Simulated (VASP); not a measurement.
I: single point with PBEsol+D3(BJ)

I:

```
I
1.0
     0.00000    2.27047    3.44748
     2.17364    0.00000    3.44748
     2.17364    2.27047    0.00000
I
1
Direct
  0.00000 0.00000 0.00000
```

| Quantity | Value |
| --- | --- |
| Program | VASP 6.6.1 |
| Task | single point |
| Functional | PBEsol |
| Dispersion | D3(BJ) |
| Potentials or basis | VASP PAW PBE potentials, release 64 (I) |
| Cutoff | 500 eV |
| k mesh | 11 × 11 × 11 |
| Occupations | gaussian, width 0.05 eV |
| Spin | no spin polarisation |

* Pressure: 0.0 GPa
* Band gap on the k mesh: zero (an odd number of electrons rules out a gap without spin polarisation)
* Dispersion energy per atom: -0.354 eV

Levels at points of the mesh, in eV from the Fermi level:
```tsv
k point	band 1	band 2	band 3	band 4	band 5	band 6	band 7	band 8	band 9
(0.00, 0.00, 0.00)	-14.57	-1.38	1.10	1.26	5.03	7.55	8.69	11.75	11.96
```

Wall time 59 s on 1 thread of AMD EPYC 7R43 64-Core Processor (Zen 3) (shared host), peak memory 0.17 GiB.

Caveat: the PAW data sets were made with another functional, which shifts forces and pressure a little; spin-orbit coupling is left out, which moves the levels of the heavy elements; an odd number of electrons without spin polarisation forces a metal; a magnetic or distorted state may lie lower.
